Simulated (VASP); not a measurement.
Input of a VASP 6.6.1 run:

File INCAR:

```
ALGO = Normal
EDIFF = 1E-6
ENCUT = 500
GGA = PE
GGA_COMPAT = False
ISIF = 2
ISMEAR = 0
LASPH = True
LCHARG = False
LREAL = False
LWAVE = False
NBANDS = 18
NELM = 120
PREC = Accurate
SIGMA = 0.01
```

The input KPOINTS:

```
k-points
0
Gamma
  6 6 2
```

POSCAR

```
CsH
1.0
    5.3393688954      0.0000000000      0.0000000000
   -2.6696844477      4.6240291035      0.0000000000
    0.0000000000      0.0000000000      6.3515750746
Cs H
2 2
Direct
    0.3333333333      0.6666666667      0.2500000000
    0.6666666667      0.3333333333      0.7500000000
    0.6666666667      0.3333333333      0.2500000000
    0.3333333333      0.6666666667      0.7500000000
```

Potentials or basis: VASP PAW PBE potentials, release 64 (Cs_sv, H).

Run with:

```bash
$ cat potpaw_PBE.64/Cs_sv/POTCAR potpaw_PBE.64/H/POTCAR > POTCAR
$ mpirun -np 1 vasp_std > vasp.out
```

(1) What does it give for the pressure?

(2) Predict the band gap on the k mesh.

Results:

(1) 0.2 GPa.

(2) 2.97 eV (least direct gap 3.07 eV).

Caveat: the k points lie up to 0.49 Å⁻¹ apart; spin-orbit coupling is left out, which moves the levels of the heavy elements.

The PBE single point behind this (4 atoms in its input) took 43 s on one MPI rank of Intel Xeon 8481C. The host was shared with other jobs, which can slow a run.
